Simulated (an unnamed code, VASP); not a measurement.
## Two plane-wave programs on VO2

```
CELL_PARAMETERS angstrom
4.47695 0.00000 0.00000
0.00000 4.47695 0.00000
0.00000 0.00000 3.02402
ATOMIC_POSITIONS crystal
V 0.50000 0.50000 0.50000
V 0.00000 0.00000 0.00000
O 0.20036 0.79964 0.50000
O 0.79964 0.20036 0.50000
O 0.70036 0.70036 0.00000
O 0.29964 0.29964 0.00000
```

Alike in both runs: task single point; functional revPBE; dispersion D3(BJ); k mesh 6 × 6 × 9; occupations fermi-dirac, width 0.05 eV; collinear spin.

```csv
,VASP,unnamed code
version,VASP 6.6.1,unnamed code
potentials or method,"VASP PAW PBE potentials, release 64 (V_sv, O)",unnamed-code PAW
plane-wave cutoff (eV),600,420
valence electrons in the cell,50,50
```

VASP gave:

```
gap on the k mesh at the Fermi level (eV)                     : none
pressure (GPa)                                                : -7.8
traceless stress, the component that is largest in VASP (GPa) : -11.75
rms of the force components (eV/Å)                            : 0.097
net moment per atom (μB)                                      : 0.33
size of the moment on the site where the two differ most (μB) : 1.09
```

Problem. Estimate the unnamed code's values.

Solution. gap on the k mesh at the Fermi level (eV): none; pressure (GPa): -8.3; traceless stress, the component that is largest in VASP (GPa): -11.94; rms of the force components (eV/Å): 0.098; net moment per atom (μB): 0.33; size of the moment on the site where the two differ most (μB): 0.86.

VASP's potentials were made for PBE, not for revPBE. Site moments also hang on the region over which each program counts them. Atom by atom the forces differ by 0.001 eV/Å (rms over components). A gap of «none» marks a metal or a gap that the smearing closes.

Cost of the runs:

|  | VASP | unnamed code |
| --- | --- | --- |
| wall time | not given | 9.8 s |
| run on | 1 core | 2 threads |
| processor | virtual AMD Turin | Arm Neoverse V1 |
| launch command | `mpirun -np 1 vasp_std > vasp.out` | `dft run input.yaml --threads 2 --pin off --max-ram 5120MiB --backend cpu --events-out ev --progress --plain --runs-dir out` |

Each run was timed once on a shared host, so it is rough. A time includes anything else that the run computed. The unnamed code was a development build. These times show the scale of the cost.
